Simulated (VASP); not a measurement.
# Li (Im-3m) in VASP: single point with PBEsol

Aim: the single point of Li with PBEsol.

Program: VASP 6.6.1. These are calculated values, not measurements. Logs are shortened: lines on timing, memory, paths and dates and some standing lists are left out, and cuts for length are marked.

### 1 The cell of the first run

The structure is cubic, space group Im-3m (No. 229). Conventional cell: a = 4.059 Å, b = 4.059 Å, c = 4.059 Å, α = 90.00°, β = 90.00°, γ = 90.00°. Li (site symmetry m-3m) has 14 Li at 3.52 to 4.06 Å within 4.6 Å.

### 2 Single point, PBEsol

INCAR reads:

```
SYSTEM = Li
PREC = Accurate ; ENCUT = 750
EDIFF = 1E-6 ; ISMEAR = 0
SIGMA = 0.1 ; LREAL = .False.
LASPH = .True. ; NELM = 120
ALGO = Normal ; ISIF = 2
LWAVE = .False. ; LCHARG = .True.
GGA = PS ; LELF = .True.
LVHAR = .True. ; NBANDS = 8
GGA_COMPAT = .False.
```

KPOINTS reads:

```
Automatic mesh
0
Gamma
  14 14 14
  0 0 0
```

POSCAR reads:

```
Li
1.0
   -2.0297471396      2.0297471396      2.0297471396
    2.0297471396     -2.0297471396      2.0297471396
    2.0297471396      2.0297471396     -2.0297471396
Li
1
Direct
    0.0000000000      0.0000000000      0.0000000000
```

Potentials or basis: VASP PAW PBE potentials, release 64 (Li_sv).

The run is started by

```sh
$ cat potpaw_PBE.64/Li_sv/POTCAR > POTCAR
$ mpirun -np 1 vasp_std > vasp.out
```

OUTCAR:

```text
SYSTEM = Li
   PREC = Accurate
   ENCUT = 750
   EDIFF = 1E-6
   ISMEAR = 0
   LREAL = .False.
   LASPH = .True.
   NELM = 120
   ISIF = 2
   GGA = PS

 ion  position               nearest neighbor table
   1  0.000  0.000  0.000-

  LATTYP: Found a body centered cubic cell.
 ALAT       =     4.0594942792

  Lattice vectors:

 A1 = (  -2.0297471396,   2.0297471396,   2.0297471396)
 A2 = (   2.0297471396,  -2.0297471396,   2.0297471396)
 A3 = (   2.0297471396,   2.0297471396,  -2.0297471396)

Analysis of symmetry for initial positions (statically):
=====================================================================
 Subroutine PRICEL returns:
 Original cell was already a primitive cell.

 Routine SETGRP: Setting up the symmetry group for a
 body centered cubic supercell.

 Subroutine GETGRP returns: Found 48 space group operations
 (whereof 48 operations were pure point group operations)
 out of a pool of 48 trial point group operations.

The static configuration has the point symmetry O_h .

Analysis of symmetry for dynamics (positions and initial velocities):
=====================================================================
 Subroutine PRICEL returns:
 Original cell was already a primitive cell.

 Routine SETGRP: Setting up the symmetry group for a
 body centered cubic supercell.

 Subroutine GETGRP returns: Found 48 space group operations
 (whereof 48 operations were pure point group operations)
 out of a pool of 48 trial point group operations.

The dynamic configuration has the point symmetry O_h .

 Subroutine INISYM returns: Found 48 space group operations
 (whereof 48 operations are pure point group operations),
 and found     1 'primitive' translations

----------------------------------------------------------------------------------------

                                     Primitive cell

  volume of cell :      33.4492

  direct lattice vectors                    reciprocal lattice vectors
    -2.029747140  2.029747140  2.029747140     0.000000000  0.246336103  0.246336103
     2.029747140 -2.029747140  2.029747140     0.246336103  0.000000000  0.246336103
     2.029747140  2.029747140 -2.029747140     0.246336103  0.246336103  0.000000000

  length of vectors
     3.515625172  3.515625172  3.515625172     0.348371857  0.348371857  0.348371857

  position of ions in fractional coordinates (direct lattice)
     0.000000000  0.000000000  0.000000000

  ion indices of the primitive-cell ions
   primitive index   ion index
                 1           1

----------------------------------------------------------------------------------------

 KPOINTS: Automatic mesh

Automatic generation of k-mesh.
 Grid dimensions read from file:
 generate k-points for:   14   14   14

 Generating k-lattice:

  Cartesian coordinates                     Fractional coordinates (reciprocal lattice)
     0.000000000  0.017595436  0.017595436     0.071428571  0.000000000  0.000000000
     0.017595436  0.000000000  0.017595436     0.000000000  0.071428571  0.000000000
     0.017595436  0.017595436  0.000000000     0.000000000  0.000000000  0.071428571

  Length of vectors
     0.024883704  0.024883704  0.024883704

  Shift w.r.t. Gamma in fractional coordinates (k-lattice)
     0.000000000  0.000000000  0.000000000

 Subroutine IBZKPT returns following result:
 ===========================================

 Found    104 irreducible k-points:

 Following reciprocal coordinates:
            Coordinates               Weight
  0.000000  0.000000  0.000000      1.000000
  0.071429  0.000000  0.000000     12.000000
  0.142857  0.000000  0.000000     12.000000
  0.214286  0.000000  0.000000     12.000000
  0.285714  0.000000  0.000000     12.000000
  0.357143  0.000000  0.000000     12.000000
[... 16 lines left out ...]
  0.285714  0.285714  0.000000     24.000000
  0.357143  0.285714  0.000000     24.000000
 [... further k-points ...]
   k-points           NKPTS =    104   k-points in BZ     NKDIM =    104   number of bands    NBANDS=      8
   number of dos      NEDOS =    301   number of ions     NIONS =      1
   total plane-waves  NPLWV =  32768
   dimension x,y,z NGX =    32 NGY =   32 NGZ =   32
   dimension x,y,z NGXF=    64 NGYF=   64 NGZF=   64
   ions per type =               1
   NGX,Y,Z   is equivalent  to a cutoff of  15.13, 15.13, 15.13 a.u.
   NGXF,Y,Z  is equivalent  to a cutoff of  30.26, 30.26, 30.26 a.u.
 SYSTEM =  Li
   PREC   = accura    normal or accurate (medium, high low for compatibility)
   ISTART =      0    job   : 0-new  1-cont  2-samecut
   ICHARG =      2    charge: 1-file 2-atom 10-const
   ISPIN  =      1    spin polarized calculation?
   LNONCOLLINEAR =      F non collinear calculations
   LSORBIT =      F    spin-orbit coupling
   LASPH  =      T    aspherical Exc in radial PAW
   ENCUT  =  750.0 eV  55.12 Ry    7.42 a.u.   7.85  7.85  7.85*2*pi/ulx,y,z
   NELM   =    120;   NELMIN=  2; NELMDL= -5     # of ELM steps
   EDIFF  = 0.1E-05   stopping-criterion for ELM
   LREAL  =      F    real-space projection
   EDIFFG = 0.1E-04   stopping-criterion for IOM
   NSW    =      0    number of steps for IOM
   IBRION =     -1    ionic relax: 0-MD 1-quasi-New 2-CG
   NFREE  =      0    steps in history (QN), initial steepest desc. (CG)
   ISIF   =      2    stress and relaxation
   ISYM   =      2    0-nonsym 1-usesym 2-fastsym
   POTIM  = 0.5000    time-step for ionic-motion
   TEBEG  =    0.0;   TEEND  =   0.0 temperature during run
   PSTRESS=    0.0 pullay stress
   NELECT =       3.0000    total number of electrons
   NUPDOWN=      -1.0000    fix difference up-down
   EMIN   =  10.00;   EMAX   =-10.00  energy-range for DOS
   EFERMI =   0.00;   METHOD = LEGACY
   ISMEAR =     0;   SIGMA  =   0.10  broadening in eV -4-tet -1-fermi 0-gaus
   EFERMI_NEDOS =   21; number of points for ismear=-14 and -15
   IALGO  =     38    algorithm
   IMIX   =      4    mixing-type and parameters
     AMIX     =   0.40;   BMIX     =  1.00
     AMIX_MAG =   1.60;   BMIX_MAG =  1.00
  volume/ion in A,a.u.               =      33.45       225.73
  Fermi-wavevector in a.u.,A,eV,Ry     =   0.732802  1.384795  7.306312  0.536999
  Thomas-Fermi vector in A             =   1.825354
   LORBIT       =      0    0 simple, 1 ext, 2 COOP (PROOUT), +10 PAW based schemes
   GGA     = PS    functional components
   LHFCALC =     F    Hartree Fock is set to
   AEXX    =    0.0000 exact exchange contribution
   IVDW    =     0    specifies the selected vdW correction
   LEPSILON=     F    determine dielectric tensor
   LRPA    =     F    only Hartree local field effects (RPA)
 non-spin polarized calculation
 Gauss-broadening in eV      SIGMA  =   0.10
  energy-cutoff  :      750.00
  volume of cell :       33.45
 maximum number of plane-waves:      1573
   NGX = 15   NGY = 15   NGZ = 15

 number of electron       2.9999996 magnetization

 Free energy of the ion-electron system (eV)
  ---------------------------------------------------
  ext. energy  EPLUGINS =         0.00000000
  ---------------------------------------------------
  free energy    TOTEN  =        -1.79248636 eV

  energy without entropy =       -1.78889215  energy(sigma->0) =       -1.79068926

 E-fermi :  -0.5185     XC(G=0):  -5.9073

 val. band max:       -0.5205352101   @ k =  -0.3571   0.4286   0.1429
 cond. band min:      -0.5089441039   @ k =   0.3571   0.0714   0.0714
 fundamental gap:      0.0115911061
 Fermi energy:        -0.5184787303

 k-point     1 :       0.0000    0.0000    0.0000
  band No.  band energies     occupation
      1     -47.3257      2.00000
      2      -3.3715      2.00000
      3       9.7292      0.00000
      4       9.7292      0.00000
      5       9.7292      0.00000
      6      13.5275      0.00000
      7      13.5275      0.00000
      8      13.5275      0.00000

 k-point     2 :       0.0714    0.0000    0.0000
  band No.  band energies     occupation
      1     -47.3256      2.00000
      2      -3.2935      2.00000
      3       9.2836      0.00000
      4       9.4236      0.00000
      5       9.6286      0.00000
      6      12.6086      0.00000
      7      12.7525      0.00000
      8      13.7583      0.00000

 k-point     3 :       0.1429    0.0000    0.0000
  band No.  band energies     occupation
      1     -47.3252      2.00000
      2      -3.0602      2.00000
      3       8.0402      0.00000
      4       8.7883      0.00000
      5       9.3466      0.00000
      6      11.7771      0.00000
      7      11.7808      0.00000
      8      13.4749      0.00000

 k-point     4 :       0.2143    0.0000    0.0000
  band No.  band energies     occupation
      1     -47.3248      2.00000
      2      -2.6722      2.00000
      3       6.4430      0.00000
      4       8.1347      0.00000
      5       8.9583      0.00000
      6      10.9606      0.00000
      7      11.4151      0.00000
      8      13.5771      0.00000

 k-point     5 :       0.2857    0.0000    0.0000
  band No.  band energies     occupation
      1     -47.3242      2.00000
      2      -2.1318      2.00000
      3       4.8385      0.00000
      4       7.5818      0.00000
      5       8.5660      0.00000
      6      10.3173      0.00000
      7      11.2714      0.00000
      8      13.9829      0.00000

 k-point     6 :       0.3571    0.0000    0.0000
  band No.  band energies     occupation
      1     -47.3238      2.00000
      2      -1.4496      2.00000
      3       3.3596      0.00000
      4       7.1717      0.00000
      5       8.2462      0.00000
      6       9.8562      0.00000
      7      11.2350      0.00000
      8      14.6035      0.00000

 k-point     7 :       0.4286    0.0000    0.0000
  band No.  band energies     occupation
      1     -47.3234      2.00000
      2      -0.6744      1.97257
      3       2.0967      0.00000
      4       6.9212      0.00000
      5       8.0413      0.00000
      6       9.5792      0.00000
      7      11.2432      0.00000
      8      15.3101      0.00000

 k-point     8 :       0.5000    0.0000    0.0000
  band No.  band energies     occupation
      1     -47.3233      2.00000
      2      -0.1630      0.00000
      3       1.4213      0.00000
      4       6.8371      0.00000
      5       7.9711      0.00000
      6       9.4867      0.00000
      7      11.2516      0.00000
      8      15.7099      0.00000

 k-point     9 :       0.0714    0.0714    0.0000
  band No.  band energies     occupation
      1     -47.3253      2.00000
      2      -3.1380      2.00000
      3       8.6280      0.00000
      4       8.8139      0.00000
      5       9.3019      0.00000
      6      11.9758      0.00000
      7      12.1575      0.00000
      8      13.5145      0.00000

 k-point    10 :       0.1429    0.0714    0.0000
  band No.  band energies     occupation
      1     -47.3249      2.00000
      2      -2.8271      2.00000
      3       7.2877      0.00000
      4       8.0405      0.00000
      5       8.8448      0.00000
      6      11.5840      0.00000
      7      11.6630      0.00000
      8      13.5035      0.00000
[... 78 lines left out ...]
 k-point    18 :       0.3571    0.1429    0.0000
  band No.  band energies     occupation
      1     -47.3233      2.00000
      2      -0.4265      0.19346
      3       2.2546      0.00000
      4       5.4677      0.00000
      5       7.2653      0.00000
      6      11.1753      0.00000
      7      12.2727      0.00000
      8      14.9652      0.00000

 k-point    19 :       0.4286    0.1429    0.0000
  band No.  band energies     occupation
      1     -47.3232      2.00000
      2       0.1105      0.00000
      3       1.5561      0.00000
      4       5.3867      0.00000
      5       7.1905      0.00000
      6      11.1255      0.00000
      7      12.3588      0.00000
      8      15.5355      0.00000

 k-point    20 :       0.2143    0.2143    0.0000
  band No.  band energies     occupation
      1     -47.3236      2.00000
      2      -1.2829      2.00000
      3       4.1599      0.00000
      4       4.9694      0.00000
      5       7.4626      0.00000
      6      11.8331      0.00000
      7      12.0459      0.00000
      8      14.8560      0.00000

 k-point    21 :       0.2857    0.2143    0.0000
  band No.  band energies     occupation
      1     -47.3233      2.00000
      2      -0.5316      1.14709
      3       2.9738      0.00000
      4       4.4655      0.00000
      5       7.2013      0.00000
      6      11.8928      0.00000
      7      12.5099      0.00000
      8      15.2276      0.00000

 k-point    22 :       0.3571    0.2143    0.0000
  band No.  band energies     occupation
      1     -47.3231      2.00000
      2       0.2579      0.00000
      3       1.9042      0.00000
      4       4.2683      0.00000
      5       7.0668      0.00000
      6      11.8636      0.00000
      7      13.0451      0.00000
      8      14.7405      0.00000

 k-point    23 :       0.2857    0.2857    0.0000
  band No.  band energies     occupation
      1     -47.3231      2.00000
      2       0.2722      0.00000
      3       2.2859      0.00000
      4       3.6550      0.00000
      5       7.0279      0.00000
      6      12.5741      0.00000
      7      12.6785      0.00000
      8      14.6161      0.00000

 k-point    24 :       0.3571    0.2857    0.0000
  band No.  band energies     occupation
      1     -47.3230      2.00000
      2       0.9292      0.00000
      3       1.6268      0.00000
      4       3.4228      0.00000
      5       6.9690      0.00000
      6      12.6538      0.00000
      7      13.2905      0.00000
      8      13.8105      0.00000

 [... further k-points ...]
[... 5 lines left out ...]
  --------------------------------------------------------------------------------------
  -------------------------------------------------------------------------------------
  Total       -0.6326974     -0.6326974     -0.6326974     -0.0000000      0.0000000     -0.0000000
  in kB      -30.3054581    -30.3054581    -30.3054581     -0.0000000      0.0000000     -0.0000000
  external PRESSURE =     -30.3054581 kB  Pullay stress =       0.0000000 kB

 VOLUME and BASIS-vectors are now :
 -----------------------------------------------------------------------------
  energy-cutoff  :      750.00
  volume of cell :       33.45
      direct lattice vectors                 reciprocal lattice vectors
    -2.029747140  2.029747140  2.029747140     0.000000000  0.246336103  0.246336103
     2.029747140 -2.029747140  2.029747140     0.246336103  0.000000000  0.246336103
     2.029747140  2.029747140 -2.029747140     0.246336103  0.246336103  0.000000000

 POSITION                                       TOTAL-FORCE (eV/Angst)
 -----------------------------------------------------------------------------------
      0.00000      0.00000      0.00000        -0.000000     -0.000000      0.000000
 -----------------------------------------------------------------------------------
    total drift:                                0.000000     -0.000000     -0.000000

  FREE ENERGIE OF THE ION-ELECTRON SYSTEM (eV)
  ---------------------------------------------------
  free  energy   TOTEN  =        -1.7924863604 eV

  energy  without entropy=       -1.7888921548  energy(sigma->0) =       -1.79068926
```

It used 16 s of CPU time on 1 thread of Intel Xeon 8481C (shared host).

Results:

```
Free energy            : -1.7925 eV
Pressure               : -3.0 GPa
Band gap on the k mesh : zero (an odd number of electrons rules out a gap without spin polarisation)
```

Caveat: the cell stands under tension; the PAW data sets were made with another functional, which shifts forces and pressure a little.
